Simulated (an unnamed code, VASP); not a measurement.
## MgS in VASP and in the unnamed code

```
Mg S
1.0
     6.29141    0.00000    0.00000
    -3.14571    5.44852    0.00000
     0.00000    0.00000    4.45478
Mg S
1 1
Direct
  0.00000 0.00000 0.00000
  0.00000 0.00000 0.50000
```

Alike in both runs: task relaxation of cell and atoms; functional PBE; k mesh 6 × 6 × 6; occupations gaussian, width 0.02 eV; no spin polarisation.

|  | VASP | unnamed code |
| --- | --- | --- |
| version | VASP 6.6.1 | unnamed code |
| potentials or method | VASP PAW PBE potentials, release 64 (Mg_sv, S) | scalar-relativistic, plane waves, PAW |
| plane-wave cutoff (eV) | 840 | 420 |
| valence electrons in the cell | 16 | 16 |

```tsv
	VASP	unnamed code	unnamed code less VASP
gap on the k mesh at the Fermi level, each at its own relaxed structure (eV)	2.37	2.37	-0.004
relaxed volume (Å³/atom)	76.35	76.35	+0.005
relaxed length of the cell vector where the two differ most in proportion (Å)	4.456	4.455	-0.0015
```

The unnamed code's warnings: xc potential rough in thin density.

Time and hardware:

- unnamed code: 3.8 s of wall time on 1 thread of an Intel Xeon 6975P-C (Granite Rapids), started by `dft run input.yaml --threads 1 --pin off --max-ram 2560MiB --backend cpu --events-out ev --progress --plain --runs-dir out`.

Each time is that of a single run on a shared host, so it is rough. The unnamed code's time covers its whole relaxation, of 2 steps. The unnamed code was a development build.
